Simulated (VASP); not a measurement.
Input of a VASP 6.6.1 run:

INCAR

```
  PREC = Accurate
  ENCUT = 520
  EDIFF = 1E-6
  ISMEAR = 1
  SIGMA = 0.1
  LREAL = Auto
  LASPH = True
  NELM = 60
  ALGO = Normal
  ISIF = 2
  LWAVE = False
  LCHARG = True
  GGA = PE
  LELF = True
  LVHAR = True
  NBANDS = 74
```

The input KPOINTS:

```
Automatic mesh
0
Gamma
  4 4 4
```

File POSCAR:

```
Hf8HN8
1.0
    0.0000000000      4.5478633500      4.5478633500
    4.5478633500      0.0000000000      4.5478633500
    4.5478633500      4.5478633500      0.0000000000
Hf N H
8 8 1
Direct
    0.0022828302      0.0010525822     -0.0006202913
    0.0022809612      0.0010509331      0.4944243762
    0.0052995216      0.5017374807     -0.0049459490
    0.0022505074      0.5061073350      0.4943937025
    0.5029366153      0.0040691636     -0.0049333057
    0.5072819525      0.0010380699      0.4944119528
    0.5029129778      0.5017319837     -0.0049529852
    0.5029139673      0.5017318737      0.4974538208
    0.2517890077      0.2505880041      0.2508516444
    0.2517929656      0.2505906427      0.7439132928
    0.2761559447      0.7447658910      0.2381092871
    0.2517895574      0.7575228706      0.7439140624
    0.7459706326      0.2749593389      0.2381075280
    0.7587117806      0.2505933913      0.7439167010
    0.7459744805      0.7447627027      0.2381030204
    0.7459698630      0.7447563261      0.7683131025
   -0.1214871595     -0.1226813466      0.3706599936
```

Potentials or basis: VASP PAW PBE potentials, release 64 (Hf_pv, N, H).

Command:

```console
$ cat potpaw_PBE.64/Hf_pv/POTCAR potpaw_PBE.64/N/POTCAR potpaw_PBE.64/H/POTCAR > POTCAR
$ mpirun -np 1 vasp_std > vasp.out
```

Estimate the largest force.

0.027 eV/Å.

Estimate the band gap on the k mesh.

zero (an odd number of electrons rules out a gap without spin polarisation).

Predict the pressure.

2.1 GPa.

Forces on the atoms (eV/Å):
```
Hf  -0.005 -0.006  0.007
Hf   0.006  0.005  0.007
Hf   0.015 -0.015 -0.015
Hf  -0.006  0.007 -0.007
Hf  -0.015  0.015 -0.014
Hf   0.007 -0.007 -0.006
Hf   0.016  0.015  0.016
Hf  -0.016 -0.015  0.016
N   -0.012 -0.012  0.011
N    0.012  0.012  0.011
N   -0.006  0.006  0.005
N   -0.012  0.012 -0.013
N    0.005 -0.005  0.005
N    0.012 -0.011 -0.013
N   -0.005 -0.005 -0.006
N    0.005  0.005 -0.006
H    0.000  0.000  0.000
```

Caveat: spin-orbit coupling is left out, which moves the levels of the heavy elements.

Time and hardware: the PBE single point behind this (17 atoms in its input) took 34 min on one MPI rank of virtual AMD Turin. The host was shared, so the time is rough.
